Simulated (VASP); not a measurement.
# TaN (P-62m) in VASP: single point with PBEsol

Aim: the single point of TaN with PBEsol.

Everything below comes from runs of VASP 6.6.1. Logs are shortened: lines on timing, memory, paths and dates and some standing lists are left out, and cuts for length are marked.

### 1 The cell of the first run

The structure is hexagonal, space group P-62m (No. 189). The conventional cell has a = 5.178 Å, b = 5.178 Å, c = 2.896 Å, α = 90.00°, β = 90.00°, γ = 120.00°. Ta (site symmetry -62m) has 3 N at 2.04 Å within 2.7 Å. Ta (site symmetry -6) has 6 N at 2.15 Å and 5 Ta at 2.90 to 2.99 Å within 3.0 Å. Within 2.9 Å of N (site symmetry m2m) lie 5 Ta at 2.04 to 2.15 Å and 6 N at 2.76 to 2.90 Å.

### 2 Single point, PBEsol

The input, INCAR:

```
SYSTEM = TaN
PREC = Accurate
ENCUT = 520
EDIFF = 1E-6
ISMEAR = 1
SIGMA = 0.1
LREAL = Auto
LASPH = .True.
NELM = 60
ALGO = Normal
ISIF = 2
LWAVE = .False.
LCHARG = .True.
GGA = PS
LELF = .True.
LVHAR = .True.
NBANDS = 249
LUSENCCL = .False.
```

The input, KPOINTS:

```
regular mesh
0
Gamma
  4 4 4
  0 0 0
```

The input, POSCAR:

```
TaN
1.0
    7.7675072943      4.4845723699      0.0000000000
   -7.7675072446      4.4845724560      0.0000000000
    0.0000000000      0.0000000000      8.6876379798
Ta N
27 27
Direct
    0.0000000000      0.0000000000      0.0000000000
    0.3333333333      0.6666666667      0.0000000000
    0.6666666667      0.3333333333      0.0000000000
    0.0000000000      0.6666666667      0.1666666667
    0.3333333333      0.3333333334      0.1666666667
    0.6666666667      0.0000000000      0.1666666667
    0.0000000000      0.3333333333      0.1666666667
    0.3333333333      0.0000000000      0.1666666667
    0.6666666667      0.6666666666      0.1666666667
    0.0000000000      0.0000000000      0.3333333333
    0.3333333333      0.6666666667      0.3333333333
    0.6666666667      0.3333333333      0.3333333333
    0.0000000000      0.6666666667      0.5000000000
    0.3333333333      0.3333333334      0.5000000000
    0.6666666667      0.0000000000      0.5000000000
    0.0000000000      0.3333333333      0.5000000000
    0.3333333333      0.0000000000      0.5000000000
    0.6666666667      0.6666666666      0.5000000000
    0.0000000000      0.0000000000      0.6666666667
    0.3333333333      0.6666666667      0.6666666667
    0.6666666667      0.3333333333      0.6666666667
    0.0000000000      0.6666666667      0.8333333333
    0.3333333333      0.3333333334      0.8333333333
    0.6666666667      0.0000000000      0.8333333333
    0.0000000000      0.3333333333      0.8333333333
    0.3333333333      0.0000000000      0.8333333333
    0.6666666667      0.6666666666      0.8333333333
    0.1311380463      0.8688619537      0.0000000000
    0.4644713796      0.5355286204      0.0000000000
    0.7978047130      0.2021952870      0.0000000000
    0.0710572408      0.5355286204      0.0000000000
    0.4043905742      0.2021952870      0.0000000000
    0.7377239075      0.8688619537      0.0000000000
    0.1311380463      0.2622760925      0.0000000000
    0.4644713796      0.9289427592      0.0000000000
    0.7978047130      0.5956094258      0.0000000000
    0.1311380463      0.8688619537      0.3333333333
    0.4644713796      0.5355286204      0.3333333333
    0.7978047130      0.2021952870      0.3333333333
    0.0710572408      0.5355286204      0.3333333333
    0.4043905742      0.2021952870      0.3333333333
    0.7377239075      0.8688619537      0.3333333333
    0.1311380463      0.2622760925      0.3333333333
    0.4644713796      0.9289427592      0.3333333333
    0.7978047130      0.5956094258      0.3333333333
    0.1311380463      0.8688619537      0.6666666667
    0.4644713796      0.5355286204      0.6666666667
    0.7978047130      0.2021952870      0.6666666667
    0.0710572408      0.5355286204      0.6666666667
    0.4043905742      0.2021952870      0.6666666667
    0.7377239075      0.8688619537      0.6666666667
    0.1311380463      0.2622760925      0.6666666667
    0.4644713796      0.9289427592      0.6666666667
    0.7978047130      0.5956094258      0.6666666667
```

Potentials or basis: VASP PAW PBE potentials, release 64 (Ta_pv, N).

Launch:

```console
$ cat potpaw_PBE.64/Ta_pv/POTCAR potpaw_PBE.64/N/POTCAR > POTCAR
$ mpirun -np 1 vasp_std > vasp.out
```

OUTCAR:

```text
SYSTEM = TaN
   PREC = Accurate
   ENCUT = 520
   EDIFF = 1E-6
   ISMEAR = 1
   LREAL = Auto
   LASPH = .True.
   NELM = 60
   ISIF = 2
   GGA = PS

 ion  position               nearest neighbor table
   1  0.000  0.000  0.000-  33 2.04  34 2.04  28 2.04  19 2.90  10 2.90  26 3.32   6 3.32   8 3.32
                            24 3.32   4 3.32  22 3.32   7 3.32  25 3.32  27 3.32   9 3.32   5 3.32
   2  0.333  0.667  0.000-  31 2.04  35 2.04  29 2.04  20 2.90  11 2.90  22 3.32   4 3.32  26 3.32
                             8 3.32   5 3.32  23 3.32   7 3.32  25 3.32  24 3.32   6 3.32  27 3.32
   3  0.667  0.333  0.000-  32 2.04  36 2.04  30 2.04  21 2.90  12 2.90  25 3.32   7 3.32   6 3.32
                            24 3.32  27 3.32   9 3.32   4 3.32  22 3.32   8 3.32  26 3.32  23 3.32
   4  0.000  0.667  0.167-  45 2.15  37 2.15  36 2.15  40 2.15  28 2.15  31 2.15  13 2.90  22 2.90
                             9 2.99   8 2.99   7 2.99  11 3.32  10 3.32   2 3.32   1 3.32  12 3.32
   5  0.333  0.333  0.167-  43 2.15  38 2.15  34 2.15  29 2.15  41 2.15  32 2.15  14 2.90  23 2.90
                             7 2.99   9 2.99   8 2.99  11 3.32   2 3.32  10 3.32   1 3.32  12 3.32
   6  0.667  0.000  0.167-  39 2.15  44 2.15  42 2.15  30 2.15  35 2.15  33 2.15  15 2.90  24 2.90
                             7 2.99   8 2.99   9 2.99  10 3.32  12 3.32   1 3.32   3 3.32  11 3.32
   7  0.000  0.333  0.167-  39 2.15  43 2.15  40 2.15  30 2.15  34 2.15  31 2.15  16 2.90  25 2.90
                             5 2.99   6 2.99   4 2.99  12 3.32  10 3.32   3 3.32   1 3.32  11 3.32
   8  0.333  0.000  0.167-  41 2.15  37 2.15  32 2.15  44 2.15  28 2.15  35 2.15  17 2.90  26 2.90
                             4 2.99   6 2.99   5 2.99  10 3.32  11 3.32   1 3.32   2 3.32  12 3.32
   9  0.667  0.667  0.167-  38 2.15  45 2.15  42 2.15  29 2.15  36 2.15  33 2.15  18 2.90  27 2.90
[... 71 lines left out ...]
 A1 = (   7.7675072943,   4.4845723699,   0.0000000000)
 A2 = (  -7.7675072446,   4.4845724560,   0.0000000000)
 A3 = (   0.0000000000,   0.0000000000,   8.6876379798)

Analysis of symmetry for initial positions (statically):
=====================================================================
 Subroutine PRICEL returns following result:

  LATTYP: Found a hexagonal cell.
 ALAT       =     5.1783381791
 C/A-ratio  =     0.5592294721

  Lattice vectors:

 A1 = (  -2.5891691136,  -4.4845723986,   0.0000000000)
 A2 = (   5.1783381791,  -0.0000000287,   0.0000000000)
 A3 = (   0.0000000000,   0.0000000000,   2.8958793263)

   9 primitive cells build up your supercell.

 Routine SETGRP: Setting up the symmetry group for a
 hexagonal supercell.

 Subroutine GETGRP returns: Found 12 space group operations
 (whereof 12 operations were pure point group operations)
 out of a pool of 24 trial point group operations.

The static configuration has the point symmetry D_3h.

Analysis of symmetry for dynamics (positions and initial velocities):
=====================================================================
 Subroutine PRICEL returns following result:

  LATTYP: Found a hexagonal cell.
 ALAT       =     5.1783381791
 C/A-ratio  =     0.5592294721

  Lattice vectors:

 A1 = (  -2.5891691136,  -4.4845723986,   0.0000000000)
 A2 = (   5.1783381791,  -0.0000000287,   0.0000000000)
 A3 = (   0.0000000000,   0.0000000000,   2.8958793263)

   9 primitive cells build up your supercell.

 Routine SETGRP: Setting up the symmetry group for a
 hexagonal supercell.

 Subroutine GETGRP returns: Found 12 space group operations
 (whereof 12 operations were pure point group operations)
 out of a pool of 24 trial point group operations.

The dynamic configuration has the point symmetry D_3h.

 Subroutine INISYM returns: Found 12 space group operations
 (whereof 12 operations are pure point group operations),
 and found     9 'primitive' translations

----------------------------------------------------------------------------------------

                                     Primitive cell

  volume of cell :      67.2499

  direct lattice vectors                    reciprocal lattice vectors
    -2.589169114 -4.484572399  0.000000000    -0.000000001 -0.222986699  0.000000000
     5.178338179 -0.000000029  0.000000000     0.193112146 -0.111493351  0.000000000
     0.000000000  0.000000000  2.895879326     0.000000000  0.000000000  0.345318257

  length of vectors
     5.178338179  5.178338179  2.895879326     0.222986699  0.222986699  0.345318257

  position of ions in fractional coordinates (direct lattice)
[... 33 lines left out ...]

  Shift w.r.t. Gamma in fractional coordinates (k-lattice)
     0.000000000  0.000000000  0.000000000

 Subroutine IBZKPT returns following result:
 ===========================================

 Found     12 irreducible k-points:

 Following reciprocal coordinates:
            Coordinates               Weight
  0.000000  0.000000  0.000000      1.000000
  0.250000  0.000000  0.000000      6.000000
  0.500000  0.000000  0.000000      3.000000
  0.250000  0.250000  0.000000      6.000000
  0.000000  0.000000  0.250000      2.000000
  0.250000  0.000000  0.250000     12.000000
  0.500000  0.000000  0.250000      6.000000
  0.250000  0.250000  0.250000     12.000000
  0.000000  0.000000  0.500000      1.000000
  0.250000  0.000000  0.500000      6.000000
  0.500000  0.000000  0.500000      3.000000
  0.250000  0.250000  0.500000      6.000000
   k-points           NKPTS =     12   k-points in BZ     NKDIM =     12   number of bands    NBANDS=    249
   number of dos      NEDOS =    301   number of ions     NIONS =     54
   total plane-waves  NPLWV = 343000
   dimension x,y,z NGX =    70 NGY =   70 NGZ =   70
   dimension x,y,z NGXF=   140 NGYF=  140 NGZF=  140
   ions per type =              27  27
   NGX,Y,Z   is equivalent  to a cutoff of  12.97, 12.97, 13.40 a.u.
   NGXF,Y,Z  is equivalent  to a cutoff of  25.95, 25.95, 26.79 a.u.
 SYSTEM =  TaN
   PREC   = accura    normal or accurate (medium, high low for compatibility)
   ISTART =      0    job   : 0-new  1-cont  2-samecut
   ICHARG =      2    charge: 1-file 2-atom 10-const
   ISPIN  =      1    spin polarized calculation?
   LNONCOLLINEAR =      F non collinear calculations
   LSORBIT =      F    spin-orbit coupling
   LASPH  =      T    aspherical Exc in radial PAW
   ENCUT  =  520.0 eV  38.22 Ry    6.18 a.u.  16.68 16.68 16.15*2*pi/ulx,y,z
   NELM   =     60;   NELMIN=  2; NELMDL= -5     # of ELM steps
   EDIFF  = 0.1E-05   stopping-criterion for ELM
   LREAL  =      T    real-space projection
   EDIFFG = 0.1E-04   stopping-criterion for IOM
   NSW    =      0    number of steps for IOM
   IBRION =     -1    ionic relax: 0-MD 1-quasi-New 2-CG
   NFREE  =      0    steps in history (QN), initial steepest desc. (CG)
   ISIF   =      2    stress and relaxation
   ISYM   =      2    0-nonsym 1-usesym 2-fastsym
   POTIM  = 0.5000    time-step for ionic-motion
   TEBEG  =    0.0;   TEEND  =   0.0 temperature during run
   PSTRESS=    0.0 pullay stress
   NELECT =     432.0000    total number of electrons
   NUPDOWN=      -1.0000    fix difference up-down
   EMIN   =  10.00;   EMAX   =-10.00  energy-range for DOS
   EFERMI =   0.00;   METHOD = LEGACY
   ISMEAR =     1;   SIGMA  =   0.10  broadening in eV -4-tet -1-fermi 0-gaus
   EFERMI_NEDOS =   21; number of points for ismear=-14 and -15
   IALGO  =     38    algorithm
   IMIX   =      4    mixing-type and parameters
     AMIX     =   0.40;   BMIX     =  1.00
     AMIX_MAG =   1.60;   BMIX_MAG =  1.00
  volume/ion in A,a.u.               =      11.21        75.64
  Fermi-wavevector in a.u.,A,eV,Ry     =   1.463046  2.764756 29.123314  2.140503
  Thomas-Fermi vector in A             =   2.579187
   LORBIT       =      0    0 simple, 1 ext, 2 COOP (PROOUT), +10 PAW based schemes
   GGA     = PS    functional components
   LHFCALC =     F    Hartree Fock is set to
   AEXX    =    0.0000 exact exchange contribution
   IVDW    =     0    specifies the selected vdW correction
   LEPSILON=     F    determine dielectric tensor
   LRPA    =     F    only Hartree local field effects (RPA)
 non-spin polarized calculation
 Methfessel and Paxton  Order N= 1 SIGMA  =   0.10
  energy-cutoff  :      520.00
  volume of cell :      605.25
 maximum number of plane-waves:     16316
 NGX is ok and might be reduce to    70

 number of electron     432.0000007 magnetization

 Free energy of the ion-electron system (eV)
  ---------------------------------------------------
  ext. energy  EPLUGINS =         0.00000000
  ---------------------------------------------------
  free energy    TOTEN  =      -643.05434012 eV

  energy without entropy =     -643.04849301  energy(sigma->0) =     -643.05239108

 E-fermi :   8.3766     XC(G=0): -13.2256

 val. band max:        8.3596487297   @ k =   0.2500   0.2500   0.5000
 cond. band min:       8.4313913694   @ k =   0.2500   0.2500   0.2500
 fundamental gap:      0.0717426397
 Fermi energy:         8.3765891894

 k-point     1 :       0.0000    0.0000    0.0000
  band No.  band energies     occupation
      1     -28.0019      2.00000
      2     -28.0019      2.00000
      3     -27.9293      2.00000
      4     -27.9293      2.00000
      5     -27.9293      2.00000
      6     -27.9293      2.00000
[... 2761 lines left out ...]
    227       9.5262     -0.00000
    228       9.5262     -0.00000
 [bands above 228 left out]

------------------------ aborting loop because EDIFF is reached ----------------------------------------

  FORCE on cell =-STRESS in cart. coord.  units (eV):
  Direction    XX          YY          ZZ          XY          YZ          ZX
  --------------------------------------------------------------------------------------
  -------------------------------------------------------------------------------------
  Total        3.7437533      3.7437533      3.3849483     -0.0000000      0.0000000      0.0000000
  in kB        9.9102221      9.9102221      8.9604166     -0.0000000      0.0000000      0.0000000
  external PRESSURE =       9.5936203 kB  Pullay stress =       0.0000000 kB

 VOLUME and BASIS-vectors are now :
 -----------------------------------------------------------------------------
  energy-cutoff  :      520.00
  volume of cell :      605.25
      direct lattice vectors                 reciprocal lattice vectors
     7.767507294  4.484572370  0.000000000     0.064370716  0.111493349 -0.000000000
    -7.767507245  4.484572456  0.000000000    -0.064370715  0.111493350  0.000000000
     0.000000000  0.000000000  8.687637980     0.000000000 -0.000000000  0.115106085

 POSITION                                       TOTAL-FORCE (eV/Angst)
 -----------------------------------------------------------------------------------
      0.00000      0.00000      0.00000        -0.000000     -0.000000     -0.000000
     -2.58917      4.48457      0.00000        -0.000000     -0.000000      0.000000
      2.58917      4.48457      0.00000        -0.000000     -0.000000     -0.000000
     -5.17834      2.98971      1.44794        -0.000000     -0.000000      0.000000
      0.00000      2.98971      1.44794        -0.000000     -0.000000     -0.000000
      5.17834      2.98971      1.44794        -0.000000     -0.000000      0.000000
[... 46 lines left out ...]
     -3.60778      6.24887      5.79176        -0.000559      0.000969     -0.000000
      1.57055      6.24887      5.79176        -0.000559      0.000969     -0.000000
 -----------------------------------------------------------------------------------
    total drift:                               -0.000009     -0.000000      0.000000

  FREE ENERGIE OF THE ION-ELECTRON SYSTEM (eV)
  ---------------------------------------------------
  free  energy   TOTEN  =      -643.0543401168 eV

  energy  without entropy=     -643.0484930111  energy(sigma->0) =     -643.05239108
```

Run time: 12 min. Hardware: 1 × NVIDIA H100 80GB with 1 thread of AMD EPYC 7R13 (Zen 3), shared host; peak memory 2.3 GiB.

Results:

```
Free energy            : -643.0543 eV
Pressure               : 1.0 GPa
Band gap on the k mesh : zero (bands 216 and 217 overlap by 1.01 eV)
```

Stress tensor (GPa, compression positive):
```
0.99 0.00 0.00
0.00 0.99 0.00
0.00 0.00 0.90
```

Caveat: the PAW data sets were made with another functional, which shifts forces and pressure a little; spin-orbit coupling is left out, which moves the levels of the heavy elements.

The gap in the log of VASP goes by the Fermi energy; the results here count the filled bands.